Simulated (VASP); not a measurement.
# PbO (P4/nmm) in VASP: single point with LDA

Aim: the single point of PbO with LDA.

Everything below comes from runs of VASP 6.6.1. Logs are shortened: lines on timing, memory, paths and dates and some standing lists are left out, and cuts for length are marked.

### Step 1. The cell of the first run

It takes space group P4/nmm (No. 129, tetragonal). The conventional cell has a = 3.937 Å, b = 3.937 Å, c = 4.944 Å, α = 90.00°, β = 90.00°, γ = 90.00°. Within 3.0 Å of Pb (site symmetry 4mm) lie 4 O at 2.30 Å. O (site symmetry -4m2) has 4 Pb at 2.30 Å and 4 O at 2.78 Å within 3.0 Å.

### Step 2. Single point, LDA

File INCAR:

```
ALGO = Normal
EDIFF = 1E-6
ENCUT = 1340
GGA_COMPAT = F
ISIF = 2
ISMEAR = 0
LASPH = T
LCHARG = F
LREAL = F
LWAVE = F
NBANDS = 28
NELM = 120
PREC = Accurate
SIGMA = 0.01
```

File KPOINTS:

```
k-points
0
Gamma
  5 5 4
```

File POSCAR:

```
PbO
1.0
    3.9371191718      0.0000000000      0.0000000000
    0.0000000000      3.9371191718      0.0000000000
    0.0000000000      0.0000000000      4.9436007646
Pb O
2 2
Direct
    1.0000000000      0.5000000000      0.2390560996
    0.5000000000      0.0000000000      0.7609439004
    1.0000000000      0.0000000000      0.0000000000
    0.5000000000      0.5000000000      0.0000000000
```

Potentials or basis: VASP PAW LDA potentials, release 64 (Pb_d, O_h).

Launch:

```
> cat potpaw_LDA.64/Pb_d/POTCAR potpaw_LDA.64/O_h/POTCAR > POTCAR
> mpirun -np 1 vasp_std > vasp.out
```

OUTCAR:

```text
EDIFF = 1E-6
   ENCUT = 1340
   ISIF = 2
   ISMEAR = 0
   LASPH = T
   LREAL = F
   NELM = 120
   PREC = Accurate

 ion  position               nearest neighbor table
   1  0.000  0.500  0.239-   3 2.30   4 2.30   3 2.30   4 2.30   2 3.65   2 3.65   2 3.65   2 3.65
                             2 3.80   2 3.80   2 3.80   2 3.80
   2  0.500  0.000  0.761-   3 2.30   4 2.30   4 2.30   3 2.30   1 3.65   1 3.65   1 3.65   1 3.65
                             1 3.80   1 3.80   1 3.80   1 3.80
   3  0.000  0.000  0.000-   1 2.30   2 2.30   1 2.30   2 2.30
   4  0.500  0.500  0.000-   1 2.30   2 2.30   2 2.30   1 2.30

  LATTYP: Found a simple tetragonal cell.
 ALAT       =     3.9371191718
 C/A-ratio  =     1.2556390977

  Lattice vectors:

 A1 = (   3.9371191718,   0.0000000000,   0.0000000000)
 A2 = (   0.0000000000,   3.9371191718,   0.0000000000)
 A3 = (   0.0000000000,   0.0000000000,   4.9436007646)

Analysis of symmetry for initial positions (statically):
=====================================================================
 Subroutine PRICEL returns:
 Original cell was already a primitive cell.

 Routine SETGRP: Setting up the symmetry group for a
 simple tetragonal supercell.

 Subroutine GETGRP returns: Found 16 space group operations
 (whereof  8 operations were pure point group operations)
 out of a pool of 16 trial point group operations.

The static configuration has the point symmetry D_2d.
 The point group associated with its full space group is D_4h.

Analysis of symmetry for dynamics (positions and initial velocities):
=====================================================================
 Subroutine PRICEL returns:
 Original cell was already a primitive cell.

 Routine SETGRP: Setting up the symmetry group for a
 simple tetragonal supercell.

 Subroutine GETGRP returns: Found 16 space group operations
 (whereof  8 operations were pure point group operations)
 out of a pool of 16 trial point group operations.

The dynamic configuration has the point symmetry D_2d.
 The point group associated with its full space group is D_4h.

 Subroutine INISYM returns: Found 16 space group operations
 (whereof  8 operations are pure point group operations),
 and found     1 'primitive' translations

----------------------------------------------------------------------------------------

                                     Primitive cell

  volume of cell :      76.6303

  direct lattice vectors                    reciprocal lattice vectors
     3.937119172  0.000000000  0.000000000     0.253992820  0.000000000  0.000000000
     0.000000000  3.937119172  0.000000000     0.000000000  0.253992820  0.000000000
     0.000000000  0.000000000  4.943600765     0.000000000  0.000000000  0.202281707

  length of vectors
     3.937119172  3.937119172  4.943600765     0.253992820  0.253992820  0.202281707

  position of ions in fractional coordinates (direct lattice)
     0.000000000  0.500000000  0.239056100
     0.500000000  0.000000000  0.760943900
     0.000000000  0.000000000  0.000000000
     0.500000000  0.500000000  0.000000000

  ion indices of the primitive-cell ions
   primitive index   ion index
                 1           1
                 2           2
                 3           3
                 4           4

----------------------------------------------------------------------------------------

 KPOINTS: k-points

Automatic generation of k-mesh.
 Grid dimensions read from file:
 generate k-points for:    5    5    4

 Generating k-lattice:

  Cartesian coordinates                     Fractional coordinates (reciprocal lattice)
     0.050798564  0.000000000  0.000000000     0.200000000  0.000000000  0.000000000
     0.000000000  0.050798564  0.000000000     0.000000000  0.200000000  0.000000000
     0.000000000  0.000000000  0.050570427     0.000000000  0.000000000  0.250000000

  Length of vectors
     0.050798564  0.050798564  0.050570427

  Shift w.r.t. Gamma in fractional coordinates (k-lattice)
     0.000000000  0.000000000  0.000000000

 Subroutine IBZKPT returns following result:
 ===========================================

 Found     18 irreducible k-points:

 Following reciprocal coordinates:
            Coordinates               Weight
  0.000000  0.000000  0.000000      1.000000
  0.200000  0.000000  0.000000      4.000000
  0.400000  0.000000  0.000000      4.000000
  0.200000  0.200000  0.000000      4.000000
  0.400000  0.200000  0.000000      8.000000
  0.400000  0.400000  0.000000      4.000000
[... 10 lines left out ...]
  0.400000  0.200000  0.500000      8.000000
  0.400000  0.400000  0.500000      4.000000
   k-points           NKPTS =     18   k-points in BZ     NKDIM =     18   number of bands    NBANDS=     28
   number of dos      NEDOS =    301   number of ions     NIONS =      4
   total plane-waves  NPLWV = 138240
   dimension x,y,z NGX =    48 NGY =   48 NGZ =   60
   dimension x,y,z NGXF=    96 NGYF=   96 NGZF=  120
   ions per type =               2   2
   NGX,Y,Z   is equivalent  to a cutoff of  20.27, 20.27, 20.18 a.u.
   NGXF,Y,Z  is equivalent  to a cutoff of  40.54, 40.54, 40.35 a.u.
 SYSTEM =  unknown system
   PREC   = accura    normal or accurate (medium, high low for compatibility)
   ISTART =      0    job   : 0-new  1-cont  2-samecut
   ICHARG =      2    charge: 1-file 2-atom 10-const
   ISPIN  =      1    spin polarized calculation?
   LNONCOLLINEAR =      F non collinear calculations
   LSORBIT =      F    spin-orbit coupling
   LASPH  =      T    aspherical Exc in radial PAW
   ENCUT  = 1340.0 eV  98.49 Ry    9.92 a.u.  11.75 11.75 14.76*2*pi/ulx,y,z
   NELM   =    120;   NELMIN=  2; NELMDL= -5     # of ELM steps
   EDIFF  = 0.1E-05   stopping-criterion for ELM
   LREAL  =      F    real-space projection
   EDIFFG = 0.1E-04   stopping-criterion for IOM
   NSW    =      0    number of steps for IOM
   IBRION =     -1    ionic relax: 0-MD 1-quasi-New 2-CG
   NFREE  =      0    steps in history (QN), initial steepest desc. (CG)
   ISIF   =      2    stress and relaxation
   ISYM   =      2    0-nonsym 1-usesym 2-fastsym
   POTIM  = 0.5000    time-step for ionic-motion
   TEBEG  =    0.0;   TEEND  =   0.0 temperature during run
   PSTRESS=    0.0 pullay stress
   NELECT =      40.0000    total number of electrons
   NUPDOWN=      -1.0000    fix difference up-down
   EMIN   =  10.00;   EMAX   =-10.00  energy-range for DOS
   EFERMI =   0.00;   METHOD = LEGACY
   ISMEAR =     0;   SIGMA  =   0.01  broadening in eV -4-tet -1-fermi 0-gaus
   EFERMI_NEDOS =   21; number of points for ismear=-14 and -15
   IALGO  =     38    algorithm
   IMIX   =      4    mixing-type and parameters
     AMIX     =   0.40;   BMIX     =  1.00
     AMIX_MAG =   1.60;   BMIX_MAG =  1.00
  volume/ion in A,a.u.               =      19.16       129.28
  Fermi-wavevector in a.u.,A,eV,Ry     =   1.318139  2.490922 23.640005  1.737491
  Thomas-Fermi vector in A             =   2.448130
   LORBIT       =      0    0 simple, 1 ext, 2 COOP (PROOUT), +10 PAW based schemes
   GGA     = CA    functional components
   LHFCALC =     F    Hartree Fock is set to
   AEXX    =    0.0000 exact exchange contribution
   IVDW    =     0    specifies the selected vdW correction
   LEPSILON=     F    determine dielectric tensor
   LRPA    =     F    only Hartree local field effects (RPA)
 non-spin polarized calculation
 Gauss-broadening in eV      SIGMA  =   0.01
  energy-cutoff  :     1340.00
  volume of cell :       76.63
 maximum number of plane-waves:      8598
 NGX is ok and might be reduce to    48

 number of electron      40.0000000 magnetization

 Free energy of the ion-electron system (eV)
  ---------------------------------------------------
  ext. energy  EPLUGINS =         0.00000000
  ---------------------------------------------------
  free energy    TOTEN  =       -24.41837621 eV

  energy without entropy =      -24.41837621  energy(sigma->0) =      -24.41837621

 E-fermi :   5.5100     XC(G=0): -10.4889

 val. band max:        5.4554357394   @ k =   0.0000   0.0000   0.0000
 cond. band min:       6.9982921882   @ k =   0.4000   0.4000   0.0000
 fundamental gap:      1.5428564488
 Fermi energy:         5.5100384974

 k-point     1 :       0.0000    0.0000    0.0000
  band No.  band energies     occupation
      1     -12.9846      2.00000
      2     -12.3913      2.00000
      3     -10.5729      2.00000
      4     -10.5729      2.00000
      5     -10.4949      2.00000
      6     -10.4856      2.00000
[... 20 lines left out ...]
     27      12.9085      0.00000
     28      13.4241      0.00000

 k-point     2 :       0.2000    0.0000    0.0000
  band No.  band energies     occupation
      1     -12.8924      2.00000
      2     -12.4217      2.00000
      3     -10.5505      2.00000
      4     -10.5478      2.00000
      5     -10.4604      2.00000
      6     -10.4593      2.00000
[... 20 lines left out ...]
     27      13.2804      0.00000
     28      15.6077      0.00000

 k-point     3 :       0.4000    0.0000    0.0000
  band No.  band energies     occupation
      1     -12.6986      2.00000
      2     -12.5256      2.00000
      3     -10.4952      2.00000
      4     -10.4893      2.00000
      5     -10.4418      2.00000
      6     -10.4358      2.00000
[... 20 lines left out ...]
     27      13.9489      0.00000
     28      15.4669      0.00000

 k-point     4 :       0.2000    0.2000    0.0000
  band No.  band energies     occupation
      1     -12.8175      2.00000
      2     -12.4458      2.00000
      3     -10.5515      2.00000
      4     -10.4932      2.00000
      5     -10.4418      2.00000
      6     -10.4329      2.00000
[... 392 lines left out ...]
     27      15.9400      0.00000
     28      16.1592      0.00000

 k-point    17 :       0.4000    0.2000    0.5000
  band No.  band energies     occupation
      1     -12.6720      2.00000
      2     -12.5329      2.00000
      3     -10.5107      2.00000
      4     -10.4799      2.00000
      5     -10.4331      2.00000
      6     -10.4110      2.00000
[... 20 lines left out ...]
     27      16.1456      0.00000
     28      16.3011      0.00000

 k-point    18 :       0.4000    0.4000    0.5000
  band No.  band energies     occupation
      1     -12.6049      2.00000
      2     -12.5528      2.00000
      3     -10.4603      2.00000
      4     -10.4114      2.00000
      5     -10.3954      2.00000
      6     -10.3747      2.00000
[... 20 lines left out ...]
     27      16.4375      0.00000
     28      16.5792      0.00000

------------------------ aborting loop because EDIFF is reached ----------------------------------------

  FORCE on cell =-STRESS in cart. coord.  units (eV):
  Direction    XX          YY          ZZ          XY          YZ          ZX
  --------------------------------------------------------------------------------------
  -------------------------------------------------------------------------------------
  Total        0.1233361      0.1233361      0.0057885      0.0000000      0.0000000      0.0000000
  in kB        2.5786965      2.5786965      0.1210248      0.0000000      0.0000000      0.0000000
  external PRESSURE =       1.7594726 kB  Pullay stress =       0.0000000 kB

 VOLUME and BASIS-vectors are now :
 -----------------------------------------------------------------------------
  energy-cutoff  :     1340.00
  volume of cell :       76.63
      direct lattice vectors                 reciprocal lattice vectors
     3.937119172  0.000000000  0.000000000     0.253992820  0.000000000  0.000000000
     0.000000000  3.937119172  0.000000000     0.000000000  0.253992820  0.000000000
     0.000000000  0.000000000  4.943600765     0.000000000  0.000000000  0.202281707

 POSITION                                       TOTAL-FORCE (eV/Angst)
 -----------------------------------------------------------------------------------
      0.00000      1.96856      1.18180         0.000000     -0.000000      0.067777
      1.96856      0.00000      3.76180        -0.000000     -0.000000     -0.067777
      0.00000      0.00000      0.00000         0.000000     -0.000000     -0.000000
      1.96856      1.96856      0.00000         0.000000      0.000000     -0.000000
 -----------------------------------------------------------------------------------
    total drift:                                0.000000      0.000000      0.000000

  FREE ENERGIE OF THE ION-ELECTRON SYSTEM (eV)
  ---------------------------------------------------
  free  energy   TOTEN  =       -24.4183762125 eV

  energy  without entropy=      -24.4183762125  energy(sigma->0) =      -24.41837621
```

It took 61 s on 1 thread of Intel Xeon 6975P-C (Granite Rapids), shared host; peak memory 0.35 GiB.

Results:

```
Free energy            : -24.4184 eV
Pressure               : 0.2 GPa
Largest force          : 0.068 eV/Å
Band gap on the k mesh : 1.54 eV (least direct gap 2.36 eV)
```

Forces in eV/Å, atoms in the order of the input:
```
Pb   0.000  0.000  0.068
Pb   0.000  0.000 -0.068
O    0.000  0.000  0.000
O    0.000  0.000  0.000
```

Stress tensor (GPa, compression positive):
```
0.26 0.00 0.00
0.00 0.26 0.00
0.00 0.00 0.01
```

Levels at points of the mesh, in eV from the valence-band top:
| k point | band 16 | band 17 | band 18 | band 19 | band 20 | band 21 | band 22 | band 23 | band 24 | band 25 |
| --- | --- | --- | --- | --- | --- | --- | --- | --- | --- | --- |
| (0.00, 0.00, 0.00) | -4.53 | -1.84 | -1.80 | -1.80 | 0.00 | 2.43 | 5.46 | 5.61 | 5.61 | 6.61 |
| (0.00, 0.00, 0.50) | -4.17 | -1.88 | -1.83 | -1.83 | -1.06 | 1.87 | 3.88 | 3.88 | 4.23 | 8.72 |

Caveat: spin-orbit coupling is left out, which moves the levels of the heavy elements.
